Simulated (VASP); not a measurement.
Input of a VASP 6.6.1 run:

Contents of INCAR:

```
PREC = Accurate
ENCUT = 400
EDIFF = 1E-8
ISMEAR = -1
SIGMA = 0.03
LREAL = F
LASPH = T
NELM = 120
ALGO = Normal
ISIF = 2
LWAVE = F
LCHARG = F
GGA = PE
LEFG = T
NBANDS = 9
GGA_COMPAT = F
```

Contents of KPOINTS:

```
regular mesh
0
Gamma
  11 11 11
```

Contents of POSCAR:

```
Te
1.0
    3.2212381377      0.0000000000      0.0000000000
    0.0000000000      3.2212381377      0.0000000000
    0.0000000000      0.0000000000      3.2212381377
Te
1
Direct
    0.0000000000      0.0000000000      0.0000000000
```

Potentials or basis: VASP PAW PBE potentials, release 64 (Te).

The run is started by

```console
$ cat potpaw_PBE.64/Te/POTCAR > POTCAR
$ mpirun -np 1 vasp_std > vasp.out
```

(1) Estimate the band gap on the k mesh.

(2) Predict the pressure.

Answers

(1) zero (bands 3 and 4 overlap by 5.24 eV).

(2) -1.0 GPa.

Caveat: spin-orbit coupling is left out, which moves the levels of the heavy elements.

Cost: the VASP run behind this took 16 s on one MPI rank of Intel Xeon 8259CL. The host was shared with other jobs.
